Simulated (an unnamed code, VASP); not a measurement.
One calculation of CuO, two programs

```
Cu O
1.0
     2.86017    0.00000    0.00000
     0.03881    2.85995    0.00000
     0.01738    0.01713    5.14160
Cu O
2 2
Direct
  0.00000 0.50000 0.00000
  0.50000 0.00000 0.50000
  0.99842 0.00167 0.74989
  0.00158 0.99833 0.25011
```

Change from the starting cell: volume scaled by 0.98.

Alike in both runs: task single point; functional LDA; k mesh 9 × 9 × 5; occupations fermi-dirac, width 0.05 eV; no spin polarisation.

|  | VASP | unnamed code |
| --- | --- | --- |
| version | VASP 6.6.1 | unnamed code |
| potentials or method | VASP PAW LDA potentials, release 64 (Cu, O), cutoff 520 eV | all-electron LAPW, scalar-relativistic |

VASP gave:

```
gap on the k mesh at the Fermi level (eV)                     : none
pressure (GPa)                                                : -4.3
traceless stress, the component that is largest in VASP (GPa) : -2.74
rms of the force components (eV/Å)                            : 0.006
```

Task: Which values does the unnamed code return?

Result: gap on the k mesh at the Fermi level (eV): none; pressure (GPa): -5.0; traceless stress, the component that is largest in VASP (GPa): -3.03; rms of the force components (eV/Å): 0.006.

LDA's correlation is that of Perdew and Zunger in VASP and of Perdew and Wang (1992) in the unnamed code. Atom by atom the forces differ by 0.001 eV/Å (rms over components). A gap of «none» marks a metal or a gap that the smearing closes. The unnamed code ran all-electron here, and VASP with PAW potentials.

Run times:

- unnamed code: 72 s of wall time on 2 threads of an Arm Neoverse V1, started by `dft run input.yaml --threads 2 --pin off --max-ram 8192MiB --backend cpu --events-out ev --progress --plain --runs-dir out`.

Each time is that of a single run on a shared host, so it is rough. A run may also have computed things that aren't shown. The unnamed code was a development build.
